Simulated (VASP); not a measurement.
# BaZrO3 (Pm-3m) in VASP: a series of runs

BaZrO3 is run at these levels: r2SCAN; tasks: single point, relaxation of cell and atoms.

All numbers are computed with VASP 6.6.1; they aren't measurements. Logs are shortened: lines on timing, memory, paths and dates and some standing lists are left out, and cuts for length are marked.

## Step 1: The cell of the first run

It takes space group Pm-3m (No. 221, cubic). Conventional cell: a = 4.212 Å, b = 4.212 Å, c = 4.212 Å, α = 90.00°, β = 90.00°, γ = 90.00°. Ba (site symmetry m-3m) has 12 O at 2.98 Å and 8 Zr at 3.65 Å within 3.9 Å. Within 2.8 Å of Zr (site symmetry m-3m) lie 6 O at 2.11 Å. O (site symmetry 4/mmm) has 2 Zr at 2.11 Å within 2.8 Å.

## Step 2: Single point, r2SCAN

Contents of POSCAR:

```
BaZrO3
1.0
    4.2123871500      0.0000000000      0.0000000000
    0.0000000000      4.2123871500      0.0000000000
    0.0000000000      0.0000000000      4.2123871500
Ba Zr O
1 1 3
Direct
    0.0000000000      0.0000000000      0.0000000000
    0.5000000000      0.5000000000      0.5000000000
    0.5000000000      0.0000000000      0.5000000000
    0.5000000000      0.5000000000      0.0000000000
    0.0000000000      0.5000000000      0.5000000000
```

Contents of INCAR.step1:

```
SYSTEM = BaZrO3
  PREC = Accurate
  ENCUT = 660
  ISMEAR = 0
  SIGMA = 0.1
  LREAL = .False.
  LASPH = .True.
  NELM = 120
  NBANDS = 28
  GGA = PE
  ALGO = Normal
  EDIFF = 1E-5
  LWAVE = .True.
  LCHARG = .False.
  GGA_COMPAT = .False.
```

Contents of INCAR.step2:

```
SYSTEM = BaZrO3
  PREC = Accurate
  ENCUT = 660
  EDIFF = 1E-6
  ISMEAR = 0
  SIGMA = 0.1
  LREAL = .False.
  LASPH = .True.
  NELM = 120
  ALGO = Normal
  ISIF = 2
  LWAVE = .False.
  LCHARG = .False.
  METAGGA = R2SCAN
  LMIXTAU = .True.
  NBANDS = 28
  ISTART = 1
  GGA_COMPAT = .False.
```

Contents of KPOINTS:

```
regular mesh
0
Gamma
  4 4 4
  0 0 0
```

Potentials or basis: VASP PAW PBE potentials, release 64 (Ba_sv, Zr_sv, O).

On the command line:

```bash
cat potpaw_PBE.64/Ba_sv/POTCAR potpaw_PBE.64/Zr_sv/POTCAR potpaw_PBE.64/O/POTCAR > POTCAR
cp INCAR.step1 INCAR
mpirun -np 1 vasp_std > vasp.out
cp INCAR.step2 INCAR
mpirun -np 1 vasp_std > vasp.out
```

OUTCAR:

```text
SYSTEM = BaZrO3
   PREC = Accurate
   ENCUT = 660
   EDIFF = 1E-6
   ISMEAR = 0
   LREAL = .False.
   LASPH = .True.
   NELM = 120
   ISIF = 2
   METAGGA = R2SCAN
   ISTART = 1

 ion  position               nearest neighbor table
   1  0.000  0.000  0.000-   3 2.98   4 2.98   5 2.98   3 2.98   5 2.98   4 2.98   5 2.98   5 2.98
                             3 2.98   4 2.98   3 2.98   4 2.98   2 3.65   2 3.65   2 3.65   2 3.65
   2  0.500  0.500  0.500-   3 2.11   4 2.11   5 2.11   4 2.11   3 2.11   5 2.11   1 3.65   1 3.65
                             1 3.65   1 3.65   1 3.65   1 3.65   1 3.65   1 3.65
   3  0.500  0.000  0.500-   2 2.11   2 2.11   1 2.98   1 2.98   1 2.98   1 2.98
   4  0.500  0.500  0.000-   2 2.11   2 2.11   1 2.98   1 2.98   1 2.98   1 2.98
   5  0.000  0.500  0.500-   2 2.11   2 2.11   1 2.98   1 2.98   1 2.98   1 2.98

  LATTYP: Found a simple cubic cell.
 ALAT       =     4.2123871500

  Lattice vectors:

 A1 = (   4.2123871500,   0.0000000000,   0.0000000000)
 A2 = (   0.0000000000,   4.2123871500,   0.0000000000)
 A3 = (   0.0000000000,   0.0000000000,   4.2123871500)

Analysis of symmetry for initial positions (statically):
=====================================================================
 Subroutine PRICEL returns:
 Original cell was already a primitive cell.

 Routine SETGRP: Setting up the symmetry group for a
 simple cubic supercell.

 Subroutine GETGRP returns: Found 48 space group operations
 (whereof 48 operations were pure point group operations)
 out of a pool of 48 trial point group operations.

The static configuration has the point symmetry O_h .

Analysis of symmetry for dynamics (positions and initial velocities):
=====================================================================
 Subroutine PRICEL returns:
 Original cell was already a primitive cell.

 Routine SETGRP: Setting up the symmetry group for a
 simple cubic supercell.

 Subroutine GETGRP returns: Found 48 space group operations
 (whereof 48 operations were pure point group operations)
 out of a pool of 48 trial point group operations.

The dynamic configuration has the point symmetry O_h .

 Subroutine INISYM returns: Found 48 space group operations
 (whereof 48 operations are pure point group operations),
 and found     1 'primitive' translations

----------------------------------------------------------------------------------------

[... 84 lines left out ...]
   LREAL  =      F    real-space projection
   EDIFFG = 0.1E-04   stopping-criterion for IOM
   NSW    =      0    number of steps for IOM
   IBRION =     -1    ionic relax: 0-MD 1-quasi-New 2-CG
   NFREE  =      0    steps in history (QN), initial steepest desc. (CG)
   ISIF   =      2    stress and relaxation
   ISYM   =      2    0-nonsym 1-usesym 2-fastsym
   POTIM  = 0.5000    time-step for ionic-motion
   TEBEG  =    0.0;   TEEND  =   0.0 temperature during run
   PSTRESS=    0.0 pullay stress
   NELECT =      40.0000    total number of electrons
   NUPDOWN=      -1.0000    fix difference up-down
   EMIN   =  10.00;   EMAX   =-10.00  energy-range for DOS
   EFERMI =   0.00;   METHOD = LEGACY
   ISMEAR =     0;   SIGMA  =   0.10  broadening in eV -4-tet -1-fermi 0-gaus
   EFERMI_NEDOS =   21; number of points for ismear=-14 and -15
   IALGO  =     38    algorithm
   IMIX   =      4    mixing-type and parameters
     AMIX     =   0.40;   BMIX     =  1.00
     AMIX_MAG =   1.60;   BMIX_MAG =  1.00
  volume/ion in A,a.u.               =      14.95       100.88
  Fermi-wavevector in a.u.,A,eV,Ry     =   1.329127  2.511686 24.035768  1.766579
  Thomas-Fermi vector in A             =   2.458313
   LORBIT       =      0    0 simple, 1 ext, 2 COOP (PROOUT), +10 PAW based schemes
   METAGGA = R2SCAN    functional components
   LHFCALC =     F    Hartree Fock is set to
   AEXX    =    0.0000 exact exchange contribution
   IVDW    =     0    specifies the selected vdW correction
   LEPSILON=     F    determine dielectric tensor
   LRPA    =     F    only Hartree local field effects (RPA)
 non-spin polarized calculation
 Gauss-broadening in eV      SIGMA  =   0.10
  energy-cutoff  :      660.00
  volume of cell :       74.75
 maximum number of plane-waves:      2897
 NGX is ok and might be reduce to    36
   NGX = 17   NGY = 17   NGZ = 17

 number of electron      40.0000018 magnetization

 Free energy of the ion-electron system (eV)
  ---------------------------------------------------
  ext. energy  EPLUGINS =         0.00000000
  ---------------------------------------------------
  free energy    TOTEN  =       -85.11301195 eV

  energy without entropy =      -85.11301195  energy(sigma->0) =      -85.11301195

 E-fermi :   3.9797     XC(G=0): -11.3075

 val. band max:        3.3781939502   @ k =   0.5000   0.5000   0.5000
 cond. band min:       7.0411056025   @ k =   0.0000   0.0000   0.0000
 fundamental gap:      3.6629116523
 Fermi energy:         3.9797233830

 k-point     1 :       0.0000    0.0000    0.0000
  band No.  band energies     occupation
      1     -45.2397      2.00000
      2     -22.6657      2.00000
      3     -22.6612      2.00000
      4     -22.6612      2.00000
      5     -22.6612      2.00000
      6     -13.9374      2.00000
[... 299 lines left out ...]
     27      13.0237      0.00000
     28      13.0237      0.00000

------------------------ aborting loop because EDIFF is reached ----------------------------------------

  FORCE on cell =-STRESS in cart. coord.  units (eV):
  Direction    XX          YY          ZZ          XY          YZ          ZX
  --------------------------------------------------------------------------------------
  -------------------------------------------------------------------------------------
  Total       -0.0088175     -0.0088175     -0.0088175      0.0000000      0.0000000     -0.0000000
  in kB       -0.1890050     -0.1890050     -0.1890050      0.0000000      0.0000000     -0.0000000
  external PRESSURE =      -0.1890050 kB  Pullay stress =       0.0000000 kB

 VOLUME and BASIS-vectors are now :
 -----------------------------------------------------------------------------
  energy-cutoff  :      660.00
  volume of cell :       74.75
      direct lattice vectors                 reciprocal lattice vectors
     4.212387150  0.000000000  0.000000000     0.237395084  0.000000000  0.000000000
     0.000000000  4.212387150  0.000000000     0.000000000  0.237395084  0.000000000
     0.000000000  0.000000000  4.212387150     0.000000000  0.000000000  0.237395084

 POSITION                                       TOTAL-FORCE (eV/Angst)
 -----------------------------------------------------------------------------------
      0.00000      0.00000      0.00000         0.000000      0.000000      0.000000
      2.10619      2.10619      2.10619         0.000000      0.000000      0.000000
      2.10619      0.00000      2.10619         0.000000      0.000000      0.000000
      2.10619      2.10619      0.00000         0.000000      0.000000      0.000000
      0.00000      2.10619      2.10619         0.000000      0.000000      0.000000
 -----------------------------------------------------------------------------------
    total drift:                                0.000000      0.000000      0.000000

  FREE ENERGIE OF THE ION-ELECTRON SYSTEM (eV)
  ---------------------------------------------------
  free  energy   TOTEN  =       -85.1130119510 eV

  energy  without entropy=      -85.1130119510  energy(sigma->0) =      -85.11301195
```

Wall time 2.6 min (1 thread of Oxide Virtual Turin-like, shared host); peak memory 0.19 GiB.

Results:

* Free energy: -85.1130 eV
* Pressure: 0.0 GPa
* Band gap on the k mesh: 3.66 eV (least direct gap 3.92 eV)

Caveat: the PAW data sets were made with another functional, which shifts forces and pressure a little; spin-orbit coupling is left out, which moves the levels of the heavy elements.

## Step 3: Single point, r2SCAN

This run uses another cell than the first one, of 14.87 Å³/atom.

Edit POSCAR of step 2 so:

```diff
@@ -2,5 +2,5 @@
 1.0
-    4.2123871500      0.0000000000      0.0000000000
-    0.0000000000      4.2123871500      0.0000000000
-    0.0000000000      0.0000000000      4.2123871500
+    4.2048565641      0.0000000000      0.0000000000
+    0.0000000000      4.2048565641      0.0000000000
+    0.0000000000      0.0000000000      4.2048565641
 Ba Zr O
```

Contents of INCAR.step1:

```
SYSTEM = BaZrO3
PREC     = Accurate       ! precision mode
ENCUT    = 660            ! plane-wave cutoff, eV
ISMEAR   = 0              ! smearing method
SIGMA    = 0.02           ! smearing width, eV
LREAL    = .False.        ! projectors in reciprocal space
LASPH    = .True.         ! aspherical terms in the spheres
NELM     = 120            ! most SCF steps
NBANDS   = 28             ! bands
GGA      = PE             ! functional
ALGO     = Normal         ! electronic algorithm
EDIFF    = 1E-5           ! SCF threshold, eV
LWAVE    = .True.         ! write WAVECAR
LCHARG   = .False.        ! write CHGCAR
GGA_COMPAT= .False.
```

Contents of INCAR.step2:

```
SYSTEM = BaZrO3
PREC     = Accurate       ! precision mode
ENCUT    = 660            ! plane-wave cutoff, eV
EDIFF    = 1E-6           ! SCF threshold, eV
ISMEAR   = 0              ! smearing method
SIGMA    = 0.02           ! smearing width, eV
LREAL    = .False.        ! projectors in reciprocal space
LASPH    = .True.         ! aspherical terms in the spheres
NELM     = 120            ! most SCF steps
ALGO     = Normal         ! electronic algorithm
ISIF     = 2              ! what is computed and relaxed
LWAVE    = .False.        ! write WAVECAR
LCHARG   = .True.         ! write CHGCAR
METAGGA  = R2SCAN         ! meta-GGA
LMIXTAU  = .True.       
LELF     = .True.         ! ELF
LVHAR    = .True.       
NBANDS   = 28             ! bands
ISTART   = 1            
GGA_COMPAT= .False.
```

Contents of KPOINTS:

```
regular mesh
0
Gamma
  8 8 8
  0 0 0
```

Potentials or basis: VASP PAW PBE potentials, release 64 (Ba_sv, Zr_sv, O).

On the command line:

```bash
cat potpaw_PBE.64/Ba_sv/POTCAR potpaw_PBE.64/Zr_sv/POTCAR potpaw_PBE.64/O/POTCAR > POTCAR
cp INCAR.step1 INCAR
mpirun -np 1 vasp_std > vasp.out
cp INCAR.step2 INCAR
mpirun -np 1 vasp_std > vasp.out
```

Wall time 7.9 min (1 thread of Oxide Virtual Turin-like, shared host); peak memory 0.25 GiB.

It converged, with:

```yaml
Free_energy: -85.1203 eV
Pressure: 0.8 GPa
Band_gap_on_the_k_mesh: 3.68 eV (least direct gap 3.94 eV)
```

Levels at points of the mesh, in eV from the valence-band top:
| k point | band 18 | band 19 | band 20 | band 21 | band 22 | band 23 |
| --- | --- | --- | --- | --- | --- | --- |
| (0.00, 0.00, 0.00) | -0.25 | -0.25 | -0.25 | 3.68 | 3.68 | 3.68 |
| (0.50, 0.00, 0.00) | -1.66 | -0.50 | -0.50 | 4.11 | 6.16 | 6.16 |
| (0.50, 0.50, 0.00) | -0.94 | -0.85 | -0.07 | 6.13 | 6.13 | 6.93 |
| (0.50, 0.50, 0.50) | 0.00 | 0.00 | 0.00 | 6.59 | 6.59 | 6.59 |

Caveat: the PAW data sets were made with another functional, which shifts forces and pressure a little; spin-orbit coupling is left out, which moves the levels of the heavy elements.

## Step 4: Relaxation of cell and atoms, r2SCAN

Edit POSCAR of step 3 so:

```diff
@@ -2,5 +2,5 @@
 1.0
-    4.2048565641      0.0000000000      0.0000000000
-    0.0000000000      4.2048565641      0.0000000000
-    0.0000000000      0.0000000000      4.2048565641
+    4.2123871500      0.0000000000      0.0000000000
+    0.0000000000      4.2123871500      0.0000000000
+    0.0000000000      0.0000000000      4.2123871500
 Ba Zr O
```

Contents of INCAR.step1:

```
PREC = Accurate ; ENCUT = 660
ISMEAR = 0 ; SIGMA = 0.02
LREAL = F ; LASPH = T
NELM = 120 ; GGA = PE
ALGO = Normal ; EDIFF = 1E-5
LWAVE = T ; LCHARG = F
GGA_COMPAT = F ; IBRION = 2
ISIF = 3 ; EDIFFG = -0.005
NELMIN = 4 ; NSW = 100
```

Contents of INCAR.step2:

```
PREC = Accurate ; ENCUT = 660
EDIFF = 1E-7 ; ISMEAR = 0
SIGMA = 0.02 ; LREAL = F
LASPH = T ; NELM = 120
ALGO = Normal ; ISIF = 3
LWAVE = F ; LCHARG = F
METAGGA = R2SCAN ; LMIXTAU = T
IBRION = 2 ; NSW = 100
EDIFFG = -0.002 ; ISTART = 1
GGA_COMPAT = F ; NELMIN = 4
```

Contents of KPOINTS:

```
Automatic mesh
0
Gamma
  8 8 8
```

Potentials or basis: VASP PAW PBE potentials, release 64 (Ba_sv, Zr_sv, O).

On the command line:

```bash
cat potpaw_PBE.64/Ba_sv/POTCAR potpaw_PBE.64/Zr_sv/POTCAR potpaw_PBE.64/O/POTCAR > POTCAR
cp INCAR.step1 INCAR
mpirun -np 1 vasp_std > vasp.out
cp INCAR.step2 INCAR
mpirun -np 1 vasp_std > vasp.out
```

OUTCAR:

```text
PREC = Accurate
   ENCUT = 660
   EDIFF = 1E-7
   ISMEAR = 0
   LREAL = F
   LASPH = T
   NELM = 120
   ISIF = 3
   METAGGA = R2SCAN
   IBRION = 2
   NSW = 100
   EDIFFG = -0.002
   ISTART = 1
   NELMIN = 4

 ion  position               nearest neighbor table
   1  0.000  0.000  0.000-   3 2.98   4 2.98   5 2.98   3 2.98   5 2.98   4 2.98   5 2.98   5 2.98
                             3 2.98   4 2.98   3 2.98   4 2.98   2 3.65   2 3.65   2 3.65   2 3.65
   2  0.500  0.500  0.500-   3 2.11   4 2.11   5 2.11   4 2.11   3 2.11   5 2.11   1 3.65   1 3.65
                             1 3.65   1 3.65   1 3.65   1 3.65   1 3.65   1 3.65
   3  0.500  0.000  0.500-   2 2.11   2 2.11   1 2.98   1 2.98   1 2.98   1 2.98
   4  0.500  0.500  0.000-   2 2.11   2 2.11   1 2.98   1 2.98   1 2.98   1 2.98
   5  0.000  0.500  0.500-   2 2.11   2 2.11   1 2.98   1 2.98   1 2.98   1 2.98

  LATTYP: Found a simple cubic cell.
 ALAT       =     4.2123871500

  Lattice vectors:

 A1 = (   4.2123871500,   0.0000000000,   0.0000000000)
 A2 = (   0.0000000000,   4.2123871500,   0.0000000000)
 A3 = (   0.0000000000,   0.0000000000,   4.2123871500)

Analysis of symmetry for initial positions (statically):
=====================================================================
[... 187 lines left out ...]
  -------------------------------------------------------------------------------------
  Total       -0.0111113     -0.0111113     -0.0111113     -0.0000000     -0.0000000     -0.0000000
  in kB       -0.2381714     -0.2381714     -0.2381714     -0.0000000     -0.0000000     -0.0000000
  external PRESSURE =      -0.2381714 kB  Pullay stress =       0.0000000 kB
[... 65 lines left out ...]
--------------------------------------- Ionic step        3  -------------------------------------------

 number of electron      40.0000018 magnetization

 Free energy of the ion-electron system (eV)
  ---------------------------------------------------
  ext. energy  EPLUGINS =         0.00000000
  ---------------------------------------------------
  free energy    TOTEN  =       -85.12215807 eV

  energy without entropy =      -85.12215807  energy(sigma->0) =      -85.12215807

 E-fermi :   3.5322     XC(G=0): -11.3084

 val. band max:        3.3766763935   @ k =   0.5000   0.5000   0.5000
 cond. band min:       7.0462371063   @ k =   0.0000   0.0000   0.0000
 fundamental gap:      3.6695607128
 Fermi energy:         3.5322273755

 k-point     1 :       0.0000    0.0000    0.0000
  band No.  band energies     occupation
      1     -45.2299      2.00000
      2     -22.6653      2.00000
      3     -22.6525      2.00000
      4     -22.6525      2.00000
      5     -22.6525      2.00000
      6     -13.9388      2.00000
[... 637 lines left out ...]
     23      10.1421      0.00000
     24      10.6410      0.00000

 [... further k-points ...]

------------------------ aborting loop because EDIFF is reached ----------------------------------------

  FORCE on cell =-STRESS in cart. coord.  units (eV):
  Direction    XX          YY          ZZ          XY          YZ          ZX
  --------------------------------------------------------------------------------------
  -------------------------------------------------------------------------------------
  Total       -0.0031069     -0.0031069     -0.0031069      0.0000000      0.0000000      0.0000000
  in kB       -0.0666072     -0.0666072     -0.0666072      0.0000000      0.0000000      0.0000000
  external PRESSURE =      -0.0666072 kB  Pullay stress =       0.0000000 kB
[... 20 lines left out ...]
  FREE ENERGIE OF THE ION-ELECTRON SYSTEM (eV)
  ---------------------------------------------------
  free  energy   TOTEN  =       -85.1221580715 eV

  energy  without entropy=      -85.1221580715  energy(sigma->0) =      -85.12215807

 reached required accuracy - stopping structural energy minimisation
```

OUTCAR.step1:

```text
PREC = Accurate
   ENCUT = 660
   ISMEAR = 0
   LREAL = F
   LASPH = T
   NELM = 120
   GGA = PE
[... 957 lines left out ...]
  -------------------------------------------------------------------------------------
  Total       -0.0048046     -0.0048046     -0.0048046     -0.0000000     -0.0000000     -0.0000000
  in kB       -0.1013980     -0.1013980     -0.1013980     -0.0000000     -0.0000000     -0.0000000
  external PRESSURE =      -0.1013980 kB  Pullay stress =       0.0000000 kB
[... 20 lines left out ...]
  FREE ENERGIE OF THE ION-ELECTRON SYSTEM (eV)
  ---------------------------------------------------
  free  energy   TOTEN  =       -41.7371728004 eV

  energy  without entropy=      -41.7371728004  energy(sigma->0) =      -41.73717280

 reached required accuracy - stopping structural energy minimisation
```

Run time: 19 min. Hardware: 1 thread of Oxide Virtual Turin-like, shared host; peak memory 0.27 GiB.

What came out:

```
Free energy                           : -85.1222 eV
Relaxed volume                        : 14.95 Å³/atom
Relaxed cell                          : a = 4.212 Å, b = 4.212 Å, c = 4.212 Å, α = 90.00°, β = 90.00°, γ = 90.00°
Space group after relaxing (to 0.1 Å) : Pm-3m (No. 221)
Energy gained by relaxing             : 0.0 meV/atom
Ionic steps                           : 3
Pressure after relaxing               : 0.0 GPa
Band gap on the k mesh                : 3.67 eV (least direct gap 3.93 eV)
```

Final structure:
```cif
data_structure
_symmetry_space_group_name_H-M 'P 1'
_symmetry_Int_Tables_number 1
_cell_length_a 4.2122
_cell_length_b 4.2122
_cell_length_c 4.2122
_cell_angle_alpha 90.000
_cell_angle_beta 90.000
_cell_angle_gamma 90.000
_cell_volume 74.73
loop_
_atom_site_label
_atom_site_type_symbol
_atom_site_fract_x
_atom_site_fract_y
_atom_site_fract_z
_atom_site_occupancy
Ba1 Ba 0.00000 0.00000 0.00000 1
Zr1 Zr 0.50000 0.50000 0.50000 1
O1 O 0.50000 0.00000 0.50000 1
O2 O 0.50000 0.50000 0.00000 1
O3 O 0.00000 0.50000 0.50000 1
```

Caveat: the PAW data sets were made with another functional, which shifts forces and pressure a little; spin-orbit coupling is left out, which moves the levels of the heavy elements. A k mesh can miss the band edges.

## Step 5: Summary

```tsv
task	cell	k mesh	smearing	gap on the mesh (eV)	pressure (GPa)
single point	a = 4.212 Å, 5 atoms	4 × 4 × 4	gaussian 0.1 eV	3.66	0.0
single point	a = 4.205 Å, 5 atoms	8 × 8 × 8	gaussian 0.02 eV	3.68	0.8
relaxation of cell and atoms	relaxed from a = 4.212 Å, 5 atoms	8 × 8 × 8	gaussian 0.02 eV	3.67	0.0
```

Alike in all rows: level r2SCAN; potentials or basis VASP PAW PBE potentials, release 64 (Ba_sv, Zr_sv, O); no spin polarisation; cutoff (eV) 660.

Caveats: the PAW data sets were made with another functional, which shifts forces and pressure a little; spin-orbit coupling is left out, which moves the levels of the heavy elements.

Absolute energies hang on the potentials; compare differences alone.
